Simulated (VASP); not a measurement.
WSeS: single point with PBEsol+D4

The system is WSeS, a slab with vacuum.

```
CELL_PARAMETERS angstrom
3.18947 0.00000 0.00000
-1.59474 2.76217 0.00000
0.00000 0.00000 24.52000
ATOMIC_POSITIONS crystal
S 0.33333 0.66667 0.55565
W 0.66667 0.33333 0.61835
Se 0.33333 0.66667 0.68809
```

| Property | Result |
| --- | --- |
| Program | VASP 6.6.1 |
| Task | single point |
| Functional | PBEsol |
| Dispersion | D4 |
| Potentials or basis | VASP PAW PBE potentials, release 64 (S, W_sv, Se) |
| Cutoff | 400 eV |
| k mesh | 12 × 12 × 1 |
| Occupations | gaussian, width 0.04 eV |
| Spin | no spin polarisation |
| Dipole correction | yes |
| Further INCAR settings | ALGO = Normal; EDIFF = 1e-06; NBANDS = 20; NELMDL = -8 |

| Property | Result |
| --- | --- |
| Largest force | 0.073 eV/Å |
| Band gap on the k mesh | 1.81 eV (least direct gap 1.90 eV) |
| Dispersion energy per atom | -0.185 eV |

Forces in eV/Å, atoms in the order of the input:
```
S    0.000  0.000 -0.028
W    0.000  0.000 -0.045
Se   0.000  0.000  0.073
```

Levels at points of the mesh, in eV from the valence-band top:
```tsv
k point	band 9	band 10	band 11	band 12	band 13	band 14	band 15	band 16	band 17	band 18
(0.00, 0.00, 0.00)	-2.66	-2.36	-1.18	-1.18	-0.20	3.08	3.08	3.37	3.37	4.56
(0.50, 0.00, 0.00)	-4.36	-3.23	-2.22	-0.96	-0.89	2.87	3.11	3.95	4.76	4.96
```

Wall time 110 s on 1 thread of Intel Xeon 8481C, on a shared host, peak memory 0.31 GiB.

Caveat: the PAW data sets were made with another functional, which shifts forces and pressure a little; spin-orbit coupling is left out, which moves the levels of the heavy elements.
